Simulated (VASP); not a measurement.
Sr2TeS:

```xyz
4
Lattice="4.5334 0.0000 0.0000 0.0000 4.5334 0.0000 0.0000 0.0000 6.4137" Properties=species:S:1:pos:R:3 pbc="T T T"
S     0.0000    0.0000    0.0000
Sr    0.0000    0.0000    3.2069
Sr    2.2667    2.2667    0.0000
Te    2.2667    2.2667    3.2069
```

Base run:

| Property | Result |
| --- | --- |
| Program | VASP 6.6.1 |
| Functional | PBE |
| Potentials or basis | VASP PAW PBE potentials, release 64 (S, Sr_sv, Te) |
| Cutoff | 500 eV |
| k mesh | 4 × 4 × 4 |
| Occupations | gaussian, width 0.01 eV |
| Spin | no spin polarisation |

Its results: band gap on the k mesh 1.94 eV; pressure 0.4 GPa.

Q: The run is repeated on the same cell with these changes: functional from PBE to r2SCAN; cutoff from 500 eV to 550 eV. What comes out?

A: Band gap on the k mesh 2.35 eV; pressure 0.1 GPa.

Caveats: spin-orbit coupling is left out, which moves the levels of the heavy elements; the PAW data sets were made with another functional, which shifts forces and pressure a little (at least some runs).

A k mesh can miss the band edges.

Wall time of the runs with 4 atoms in the input: PBE single point, 33 s; r2SCAN single point, 3.1 min. They ran on one MPI rank of Intel Xeon 8481C. Launch command: `mpirun -np 1 vasp_std > vasp.out`. The times give a sense of scale, and aren't a controlled comparison. The hosts were shared with other jobs, which can slow a run.
